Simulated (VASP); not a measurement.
Wanted: the native input for a VASP 6.6.1 run.

- Task: single point
- Functional: PBE
- Potentials or basis: VASP PAW PBE potentials, release 64 (Nd_3, Pb_d, I), 4f in core
- Cutoff: 500 eV
- k mesh: 4 × 4 × 4
- Occupations: gaussian, width 0.1 eV
- Spin: no spin polarisation
- Dipole correction: no
- Further INCAR settings: ALGO = Normal; EDIFF = 1e-06; NBANDS = 36

The structure of NdPbI4 lies in POSCAR:

```
NdPbI4
1.0
    0.0000000000      4.7623876300      4.7623876300
    4.7623876300      0.0000000000      4.7623876300
    4.7623876300      4.7623876300      0.0000000000
Nd Pb I
1 1 4
Direct
    0.7500000000      0.7500000000      0.7500000000
    0.0000000000      0.0000000000      0.0000000000
    0.8715489800      0.3761503400      0.3761503400
    0.3761503400      0.3761503400      0.3761503400
    0.3761503400      0.8715489800      0.3761503400
    0.3761503400      0.3761503400      0.8715489800
```

The cell was generated, and may not be a known phase.

These files were run (other wordings do the same):

INCAR

```
PREC = Accurate
ENCUT = 500
EDIFF = 1E-6
ISMEAR = 0
SIGMA = 0.1
LREAL = F
LASPH = T
NELM = 200
ALGO = Normal
ISIF = 2
LWAVE = F
LCHARG = T
GGA = PE
LELF = T
LVHAR = T
NBANDS = 36
GGA_COMPAT = F
LMAXMIX = 6
```

KPOINTS

```
regular mesh
0
Gamma
  4 4 4
```

Potentials or basis: VASP PAW PBE potentials, release 64 (Nd_3, Pb_d, I), 4f in core.

Command:

```sh
$ cat potpaw_PBE.64/Nd_3/POTCAR potpaw_PBE.64/Pb_d/POTCAR potpaw_PBE.64/I/POTCAR > POTCAR
$ mpirun -np 1 vasp_std > vasp.out
```

It gave:

```
Pressure               : 1.1 GPa
Largest force          : 0.228 eV/Å
Band gap on the k mesh : zero (an odd number of electrons rules out a gap without spin polarisation)
```

Caveat: spin-orbit coupling is left out, which moves the levels of the heavy elements; the 4f electrons are frozen in the core, so they carry no moment and show no levels; an odd number of electrons without spin polarisation forces a metal; a magnetic or distorted state may lie lower; the run has no spin polarisation.

It took 55 s on 1 thread of Intel(R) Xeon(R) 6975P-C (Granite Rapids) (shared host), peak memory 0.37 GiB.
